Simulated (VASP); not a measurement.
# CoSi2 (Fm-3m) in VASP: single point with PBE

Aim: the single point of CoSi2 with PBE.

All numbers are computed with VASP 6.6.1; they aren't measurements. Logs are shortened: lines on timing, memory, paths and dates and some standing lists are left out, and cuts for length are marked.

### 1 The cell of the first run

Symmetry: Fm-3m, No. 225, cubic system. The conventional cell has a = 5.360 Å, b = 5.360 Å, c = 5.360 Å, α = 90.00°, β = 90.00°, γ = 90.00°. Co (site symmetry m-3m) has 8 Si at 2.32 Å within 3.1 Å. Si (site symmetry -43m) has 4 Co at 2.32 Å and 6 Si at 2.68 Å within 3.1 Å.

### 2 Single point, PBE

File POSCAR:

```
CoSi2
1.0
    0.0000000000      2.6799219342      2.6799219342
    2.6799219342      0.0000000000      2.6799219342
    2.6799219342      2.6799219342      0.0000000000
Co Si
1 2
Direct
    0.0000000000      0.0000000000      0.0000000000
    0.2500000000      0.2500000000      0.2500000000
    0.7500000000      0.7500000000      0.7500000000
```

File INCAR.step1:

```
PREC     = Accurate       # precision mode
ENCUT    = 520            # plane-wave cutoff, eV
EDIFF    = 1E-6           # SCF threshold, eV
ISMEAR   = 0              # smearing method
SIGMA    = 0.1            # smearing width, eV
LREAL    = False          # projectors in reciprocal space
LASPH    = True           # aspherical terms in the spheres
NELM     = 120            # most SCF steps
ALGO     = Normal         # electronic algorithm
ISIF     = 2              # what is computed and relaxed
LWAVE    = False          # write WAVECAR
LCHARG   = True           # write CHGCAR
LMAXMIX  = 4              # l up to which the mixer works
GGA      = PE             # functional
NBANDS   = 16             # bands
GGA_COMPAT= False        
NEDOS    = 2001           # points of the DOS
LORBIT   = 11             # projections on sites
```

File KPOINTS.step1:

```
Automatic mesh
0
Gamma
  14 14 14
```

File INCAR.step2:

```
PREC     = Accurate       # precision mode
ENCUT    = 520            # plane-wave cutoff, eV
EDIFF    = 1E-6           # SCF threshold, eV
ISMEAR   = -5             # smearing method
SIGMA    = 0.1            # smearing width, eV
LREAL    = False          # projectors in reciprocal space
LASPH    = True           # aspherical terms in the spheres
NELM     = 120            # most SCF steps
ALGO     = Normal         # electronic algorithm
ISIF     = 2              # what is computed and relaxed
LWAVE    = False          # write WAVECAR
LCHARG   = False          # write CHGCAR
LMAXMIX  = 4              # l up to which the mixer works
GGA      = PE             # functional
LORBIT   = 11             # projections on sites
NBANDS   = 16             # bands
NEDOS    = 1001           # points of the DOS
ICHARG   = 11             # starting density
GGA_COMPAT= False
```

File KPOINTS.step2:

```
Automatic mesh
0
Gamma
  21 21 21
```

Potentials or basis: VASP PAW PBE potentials, release 64 (Co, Si).

Started as:

```console
> cat potpaw_PBE.64/Co/POTCAR potpaw_PBE.64/Si/POTCAR > POTCAR
> cp INCAR.step1 INCAR
> cp KPOINTS.step1 KPOINTS
> mpirun -np 1 vasp_std > vasp.out
> cp INCAR.step2 INCAR
> cp KPOINTS.step2 KPOINTS
> mpirun -np 1 vasp_std > vasp.out
```

OUTCAR:

```text
PREC = Accurate
   ENCUT = 520
   EDIFF = 1E-6
   ISMEAR = -5
   LREAL = False
   LASPH = True
   NELM = 120
   ISIF = 2
   GGA = PE
   LORBIT = 11
   ICHARG = 11

 ion  position               nearest neighbor table
   1  0.000  0.000  0.000-   2 2.32   3 2.32   3 2.32   3 2.32   3 2.32   2 2.32   2 2.32   2 2.32

   2  0.250  0.250  0.250-   1 2.32   1 2.32   1 2.32   1 2.32   3 2.68   3 2.68   3 2.68   3 2.68
                             3 2.68   3 2.68
   3  0.750  0.750  0.750-   1 2.32   1 2.32   1 2.32   1 2.32   2 2.68   2 2.68   2 2.68   2 2.68
                             2 2.68   2 2.68

  LATTYP: Found a face centered cubic cell.
 ALAT       =     5.3598438684

  Lattice vectors:

 A1 = (   0.0000000000,   2.6799219342,   2.6799219342)
 A2 = (   2.6799219342,   0.0000000000,   2.6799219342)
 A3 = (   2.6799219342,   2.6799219342,   0.0000000000)

Analysis of symmetry for initial positions (statically):
=====================================================================
 Subroutine PRICEL returns:
 Original cell was already a primitive cell.

 Routine SETGRP: Setting up the symmetry group for a
 face centered cubic supercell.

 Subroutine GETGRP returns: Found 48 space group operations
 (whereof 48 operations were pure point group operations)
 out of a pool of 48 trial point group operations.

The static configuration has the point symmetry O_h .

Analysis of symmetry for dynamics (positions and initial velocities):
=====================================================================
 Subroutine PRICEL returns:
 Original cell was already a primitive cell.

 Routine SETGRP: Setting up the symmetry group for a
 face centered cubic supercell.

 Subroutine GETGRP returns: Found 48 space group operations
 (whereof 48 operations were pure point group operations)
 out of a pool of 48 trial point group operations.

The dynamic configuration has the point symmetry O_h .

 Subroutine INISYM returns: Found 48 space group operations
 (whereof 48 operations are pure point group operations),
 and found     1 'primitive' translations

----------------------------------------------------------------------------------------

                                     Primitive cell

  volume of cell :      38.4943

  direct lattice vectors                    reciprocal lattice vectors
     0.000000000  2.679921934  2.679921934    -0.186572599  0.186572599  0.186572599
     2.679921934  0.000000000  2.679921934     0.186572599 -0.186572599  0.186572599
     2.679921934  2.679921934  0.000000000     0.186572599  0.186572599 -0.186572599

  length of vectors
     3.789981945  3.789981945  3.789981945     0.323153221  0.323153221  0.323153221

  position of ions in fractional coordinates (direct lattice)
     0.000000000  0.000000000  0.000000000
     0.250000000  0.250000000  0.250000000
     0.750000000  0.750000000  0.750000000

  ion indices of the primitive-cell ions
   primitive index   ion index
                 1           1
                 2           2
                 3           3

----------------------------------------------------------------------------------------

 KPOINTS: Automatic mesh

Automatic generation of k-mesh.
 Grid dimensions read from file:
 generate k-points for:   21   21   21

 Generating k-lattice:

  Cartesian coordinates                     Fractional coordinates (reciprocal lattice)
    -0.008884409  0.008884409  0.008884409     0.047619048  0.000000000  0.000000000
     0.008884409 -0.008884409  0.008884409     0.000000000  0.047619048  0.000000000
     0.008884409  0.008884409 -0.008884409     0.000000000  0.000000000  0.047619048

  Length of vectors
     0.015388249  0.015388249  0.015388249

  Shift w.r.t. Gamma in fractional coordinates (k-lattice)
     0.000000000  0.000000000  0.000000000

 TETIRR: Found   1276 inequivalent tetrahedra from    55566

 Subroutine IBZKPT returns following result:
 ===========================================

 Found    286 irreducible k-points:

 Following reciprocal coordinates:
            Coordinates               Weight
  0.000000  0.000000  0.000000      1.000000
  0.047619  0.000000  0.000000      8.000000
  0.095238  0.000000  0.000000      8.000000
  0.142857  0.000000  0.000000      8.000000
  0.190476  0.000000  0.000000      8.000000
  0.238095  0.000000  0.000000      8.000000
[... 16 lines left out ...]
 -0.428571  0.047619  0.000000     24.000000
 -0.380952  0.047619  0.000000     24.000000
 [... further k-points ...]
   k-points           NKPTS =    286   k-points in BZ     NKDIM =    286   number of bands    NBANDS=     16
   number of dos      NEDOS =   1001   number of ions     NIONS =      3
   total plane-waves  NPLWV =  21952
   dimension x,y,z NGX =    28 NGY =   28 NGZ =   28
   dimension x,y,z NGXF=    56 NGYF=   56 NGZF=   56
   ions per type =               1   2
   NGX,Y,Z   is equivalent  to a cutoff of  12.28, 12.28, 12.28 a.u.
   NGXF,Y,Z  is equivalent  to a cutoff of  24.56, 24.56, 24.56 a.u.
 SYSTEM =  unknown system
   PREC   = accura    normal or accurate (medium, high low for compatibility)
   ISTART =      0    job   : 0-new  1-cont  2-samecut
   ICHARG =     11    charge: 1-file 2-atom 10-const
   ISPIN  =      1    spin polarized calculation?
   LNONCOLLINEAR =      F non collinear calculations
   LSORBIT =      F    spin-orbit coupling
   LASPH  =      T    aspherical Exc in radial PAW
   ENCUT  =  520.0 eV  38.22 Ry    6.18 a.u.   7.05  7.05  7.05*2*pi/ulx,y,z
   NELM   =    120;   NELMIN=  2; NELMDL=  0     # of ELM steps
   EDIFF  = 0.1E-05   stopping-criterion for ELM
   LREAL  =      F    real-space projection
   EDIFFG = 0.1E-04   stopping-criterion for IOM
   NSW    =      0    number of steps for IOM
   IBRION =     -1    ionic relax: 0-MD 1-quasi-New 2-CG
   NFREE  =      0    steps in history (QN), initial steepest desc. (CG)
   ISIF   =      2    stress and relaxation
   ISYM   =      2    0-nonsym 1-usesym 2-fastsym
   POTIM  = 0.5000    time-step for ionic-motion
   TEBEG  =    0.0;   TEEND  =   0.0 temperature during run
   PSTRESS=    0.0 pullay stress
   NELECT =      17.0000    total number of electrons
   NUPDOWN=      -1.0000    fix difference up-down
   EMIN   =  10.00;   EMAX   =-10.00  energy-range for DOS
   EFERMI =   0.00;   METHOD = LEGACY
   ISMEAR =    -5;   SIGMA  =   0.10  broadening in eV -4-tet -1-fermi 0-gaus
   EFERMI_NEDOS =   21; number of points for ismear=-14 and -15
   IALGO  =     38    algorithm
   IMIX   =      4    mixing-type and parameters
     AMIX     =   0.40;   BMIX     =  1.00
     AMIX_MAG =   1.60;   BMIX_MAG =  1.00
  volume/ion in A,a.u.               =      12.83        86.59
  Fermi-wavevector in a.u.,A,eV,Ry     =   1.246691  2.355905 21.146715  1.554240
  Thomas-Fermi vector in A             =   2.380857
   LORBIT       =     11    0 simple, 1 ext, 2 COOP (PROOUT), +10 PAW based schemes
   GGA     = PE    functional components
   LHFCALC =     F    Hartree Fock is set to
   AEXX    =    0.0000 exact exchange contribution
   IVDW    =     0    specifies the selected vdW correction
   LEPSILON=     F    determine dielectric tensor
   LRPA    =     F    only Hartree local field effects (RPA)
 non-spin polarized calculation
 Fermi weights with tetrahedron method with Bloechl corrections
  energy-cutoff  :      520.00
  volume of cell :       38.49
 maximum number of plane-waves:      1048

 number of electron      16.9999995 magnetization

 Free energy of the ion-electron system (eV)
  ---------------------------------------------------
  ext. energy  EPLUGINS =         0.00000000
  ---------------------------------------------------
  free energy    TOTEN  =       -19.29410056 eV

  energy without entropy =      -19.29410056  energy(sigma->0) =      -19.29410056

 E-fermi :  10.0421     XC(G=0): -11.7363

 val. band max:       10.0627632408   @ k =  -0.3333   0.0476   0.0000
 cond. band min:      10.0172435849   @ k =   0.2381   0.2381   0.0000
 fundamental gap:     -0.0455196558
 Fermi energy:        10.0420619583

 k-point     1 :       0.0000    0.0000    0.0000
  band No.  band energies     occupation
      1      -3.0440      2.00000
      2       5.9962      2.00000
      3       5.9962      2.00000
      4       5.9962      2.00000
      5       8.1640      2.00000
      6       8.1640      2.00000
[... 8 lines left out ...]
     15      15.7223      0.00000
     16      15.7223      0.00000

 k-point     2 :       0.0476    0.0000    0.0000
  band No.  band energies     occupation
      1      -3.0096      2.00000
      2       5.9078      2.00000
      3       6.0086      2.00000
      4       6.0086      2.00000
      5       8.1532      2.00000
      6       8.1532      2.00000
[... 8 lines left out ...]
     15      15.5863      0.00000
     16      15.6557      0.00000

 k-point     3 :       0.0952    0.0000    0.0000
  band No.  band energies     occupation
      1      -2.9066      2.00000
      2       5.6556      2.00000
      3       6.0450      2.00000
      4       6.0450      2.00000
      5       8.1236      2.00000
      6       8.1236      2.00000
[... 8 lines left out ...]
     15      15.3431      0.00000
     16      15.4792      0.00000
[... 362 lines left out ...]
 k-point    23 :      -0.4286    0.0476    0.0000
  band No.  band energies     occupation
      1      -0.1860      2.00000
      2       1.3745      2.00000
      3       6.3898      2.00000
      4       6.5238      2.00000
      5       7.8930      2.00000
      6       8.2477      2.00000
[... 8 lines left out ...]
     15      19.8405      0.00000
     16      20.8398      0.00000

 k-point    24 :      -0.3810    0.0476    0.0000
  band No.  band energies     occupation
      1      -0.7210      2.00000
      2       2.0250      2.00000
      3       6.3450      2.00000
      4       6.5253      2.00000
      5       8.0493      2.00000
      6       8.0868      2.00000
[... 8 lines left out ...]
     15      19.0601      0.00000
     16      20.3441      0.00000

 [... further k-points ...]

------------------------ aborting loop because EDIFF is reached ----------------------------------------

  FORCE on cell =-STRESS in cart. coord.  units (eV):
  Direction    XX          YY          ZZ          XY          YZ          ZX
  --------------------------------------------------------------------------------------
  -------------------------------------------------------------------------------------
  Total       -0.0714224     -0.0714224     -0.0714224      0.0000000      0.0000000      0.0000000
  in kB       -2.9726813     -2.9726813     -2.9726813      0.0000000      0.0000000      0.0000000
  external PRESSURE =      -2.9726813 kB  Pullay stress =       0.0000000 kB

 VOLUME and BASIS-vectors are now :
 -----------------------------------------------------------------------------
  energy-cutoff  :      520.00
  volume of cell :       38.49
      direct lattice vectors                 reciprocal lattice vectors
     0.000000000  2.679921934  2.679921934    -0.186572599  0.186572599  0.186572599
     2.679921934  0.000000000  2.679921934     0.186572599 -0.186572599  0.186572599
     2.679921934  2.679921934  0.000000000     0.186572599  0.186572599 -0.186572599

 POSITION                                       TOTAL-FORCE (eV/Angst)
 -----------------------------------------------------------------------------------
      0.00000      0.00000      0.00000        -0.000000      0.000000     -0.000000
      1.33996      1.33996      1.33996         0.000000     -0.000000      0.000000
      4.01988      4.01988      4.01988        -0.000000      0.000000     -0.000000
 -----------------------------------------------------------------------------------
    total drift:                               -0.000000     -0.000000      0.000000

  FREE ENERGIE OF THE ION-ELECTRON SYSTEM (eV)
  ---------------------------------------------------
  free  energy   TOTEN  =       -19.2941005562 eV

  energy  without entropy=      -19.2941005562  energy(sigma->0) =      -19.29410056

 total charge

# of ion       s       p       d       tot
------------------------------------------
    1        0.539   0.717   7.592   8.849
    2        0.717   0.872   0.000   1.589
    3        0.717   0.872   0.000   1.589
--------------------------------------------------
tot          1.973   2.461   7.592  12.026
```

Run time: 4.7 min. Hardware: 1 thread of Intel Xeon (Emerald Rapids), shared host; peak memory 0.28 GiB.

What came out:

- Valence electrons inside the program's atomic spheres: Co 8.85; Si 1.59

Caveat: an odd number of electrons without spin polarisation forces a metal; a magnetic or distorted state may lie lower.
